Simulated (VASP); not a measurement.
Here is a VASP 6.6.1 calculation.

Contents of INCAR:

```
PREC = Accurate
ENCUT = 520
EDIFF = 1E-7
ISMEAR = 0
SIGMA = 0.05
LREAL = False
LASPH = True
NELM = 100
ALGO = Normal
ISIF = 2
LWAVE = False
LCHARG = False
GGA = PS
NBANDS = 16
```

File KPOINTS:

```
regular mesh
0
Gamma
  10 10 6
```

POSCAR

```
RaSi2
1.0
    4.0558104212      0.0000000000      0.0000000000
   -2.0279052106      3.5124348577      0.0000000000
    0.0000000000      0.0000000000      5.4670659549
Ra Si
1 2
Direct
    0.0000000000      0.0000000000      0.0000000000
    0.3333333333      0.6666666667      0.4413661350
    0.6666666667      0.3333333333      0.5586338650
```

Potentials or basis: VASP PAW PBE potentials, release 64 (Ra_sv, Si).

Launch:

```sh
$ cat potpaw_PBE.64/Ra_sv/POTCAR potpaw_PBE.64/Si/POTCAR > POTCAR
$ mpirun -np 1 vasp_std > vasp.out
```

Question: Estimate the pressure.

Answer: 0.0 GPa.

Question: Predict the band gap on the k mesh.

Answer: Zero (bands 9 and 10 overlap by 0.98 eV).

Caveat: the PAW data sets were made with another functional, which shifts forces and pressure a little; spin-orbit coupling is left out, which moves the levels of the heavy elements.

The PBEsol single point behind this (3 atoms in its input) took 64 s (wall time) on one MPI rank of Intel Xeon Platinum 8488C (Sapphire Rapids). The host was shared, so the time is rough.
